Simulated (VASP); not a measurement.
Write the native input for VASP 6.6.1 that does the following.

| Item | Value |
| --- | --- |
| Task | relaxation of cell and atoms |
| Functional | PBEsol |
| Potentials or basis | VASP PAW PBE potentials, release 64 (Ru_pv, F, I) |
| Cutoff | 700 eV |
| k mesh | 12 × 12 × 1 |
| Occupations | fermi-dirac, width 0.02 eV |
| Spin | no spin polarisation |
| Dipole correction | yes |
| Further INCAR settings | ALGO = Normal; EDIFF = 1e-07; NELMDL = -8; IBRION = 2; EDIFFG = -0.005; NSW = 80; ISIF = 3 |

The structure of RuIF lies in POSCAR:

```
RuIF
1.0
    3.6661874587      0.0000000000      0.0000000000
   -1.8330937294      3.1750114743      0.0000000000
    0.0000000000      0.0000000000     30.0073011232
Ru F I
1 1 1
Direct
    0.3333333333      0.6666666667      0.2999646207
    0.6666666667      0.3333333333      0.3448494116
    0.6666666667      0.3333333333      0.2549669873
```

These files were run (other wordings do the same):

INCAR

```
PREC = Accurate
ENCUT = 700
EDIFF = 1E-7
ISMEAR = -1
SIGMA = 0.02
LREAL = False
LASPH = True
NELM = 120
ALGO = Normal
ISIF = 3
LWAVE = False
LCHARG = False
LDIPOL = True
IDIPOL = 3
DIPOL = 0.5 0.5 0.300
GGA = PS
IBRION = 2
NSW = 80
EDIFFG = -0.005
GGA_COMPAT = False
NELMIN = 4
NELMDL = -8
LATTICE_CONSTRAINTS = .TRUE. .TRUE. .FALSE.
```

KPOINTS

```
regular mesh
0
Gamma
  12 12 1
```

Potentials or basis: VASP PAW PBE potentials, release 64 (Ru_pv, F, I).

Command:

```sh
$ cat potpaw_PBE.64/Ru_pv/POTCAR potpaw_PBE.64/F/POTCAR potpaw_PBE.64/I/POTCAR > POTCAR
$ mpirun -np 1 vasp_std > vasp.out
```

It gave:

The relaxed cell is a = 3.602 Å, b = 3.602 Å, c = 30.007 Å, α = 90.00°, β = 90.00°, γ = 120.00°. The space group after relaxing (to 0.1 Å) is P3m1 (No. 156) and the energy gained by relaxing is 11.6 meV/atom. The ionic steps are 12. The band gap on the k mesh is 0.82 eV (least direct gap 0.94 eV).

Caveat: the relaxation moved the vacuum too, so the length across it says nothing of the material; spin-orbit coupling is left out, which moves the levels of the heavy elements.

Run time: 18 min on 1 thread of Intel(R) Xeon(R) 6975P-C (Granite Rapids) (shared host), peak memory 0.8 GiB.
